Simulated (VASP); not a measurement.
## Ga3O2: single point with PBE

Crystal: Ga3O2.

```xyz
5
Lattice="3.9855 0.0000 0.0000 0.0000 3.9855 0.0000 0.0000 0.0000 6.5511" Properties=species:S:1:pos:R:3 pbc="T T T"
Ga    1.9927    1.9927    3.2756
Ga    0.0000    0.0000    1.6565
Ga    0.0000    0.0000    4.8946
O     0.0000    1.9927    3.2756
O     1.9927    0.0000    3.2756
```

```yaml
Program: VASP 6.6.1
Task: single point
Functional: PBE
Potentials_or_basis: VASP PAW PBE potentials, release 64 (Ga_d, O)
Cutoff: 520 eV
k_mesh: 10 × 10 × 6
Occupations: gaussian, width 0.1 eV
Spin: no spin polarisation
Dipole_correction: no
k_mesh_for_the_DOS: 15 × 15 × 9
Occupations_for_the_DOS: tetrahedron
Further_INCAR_settings: ALGO = Normal; EDIFF = 1e-07; NBANDS = 34
```

The valence electrons inside the program's atomic spheres are Ga 11.55, 11.38 (each value once); O 4.95.

Levels at points of the mesh, in eV from the Fermi level:
| k point | band 23 | band 24 | band 25 | band 26 | band 27 | band 28 | band 29 | band 30 |
| --- | --- | --- | --- | --- | --- | --- | --- | --- |
| (0.00, 0.00, 0.00) | -3.55 | -3.55 | -1.68 | -1.40 | -0.02 | 3.58 | 3.58 | 3.80 |

Wall time 5.5 min on 1 thread of Intel(R) Xeon(R) 6975P-C (Granite Rapids), on a shared host, peak memory 0.54 GiB.
